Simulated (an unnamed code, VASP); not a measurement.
# Two plane-wave programs on TaF3

```
Ta F
1.0
     3.94771    0.00000    0.00000
     0.00000    3.94771    0.00000
     0.00000    0.00000    3.94771
Ta F
1 3
Direct
  0.00000 0.00000 0.00000
  0.50000 0.00000 0.00000
  0.00000 0.50000 0.00000
  0.00000 0.00000 0.50000
```

Alike in both runs: task relaxation of cell and atoms; functional PBE; k mesh 5 × 5 × 5; no spin polarisation; Hubbard terms Ta d U = 2.0 eV.

|  | VASP | unnamed code |
| --- | --- | --- |
| version | VASP 6.6.1 | unnamed code |
| potentials or method | VASP PAW PBE potentials, release 64 (Ta_sv_GW, F), cutoff 600 eV | PAW plane waves |
| occupations | fermi-dirac, width 0.1 eV | fermi-dirac |
| valence electrons in the cell | 34 | 34 |

|  | VASP | unnamed code | unnamed code less VASP |
| --- | --- | --- | --- |
| gap on the k mesh at the Fermi level, each at its own relaxed structure (eV) | none | none | - |
| relaxed volume (Å³/atom) | 17.80 | 17.69 | -0.103 |
| relaxed cell length with the largest relative difference (Å) | 4.144 | 4.136 | -0.0080 |

The programs project onto different local orbitals, so the same U acts differently, and such runs can settle in different states. A gap of «none» marks a metal or a gap that the smearing closes. The unnamed code's warnings: filled band counts differ across k points.

Spin-orbit coupling is off throughout. Noted on VASP's run: the volume moved by over 15 %.

How long it took:

- unnamed code: 10 s of wall time on 1 thread of an Intel Xeon Platinum 8375C (Ice Lake), started by `dft run input.yaml --threads 1 --pin off --max-ram 2560MiB --backend cpu --events-out ev --progress --plain --runs-dir out`.

Each run was timed once on a shared host, so it is rough. The unnamed code's time covers its whole relaxation, of 8 steps. The unnamed code was a development build. These times show the scale of the cost.
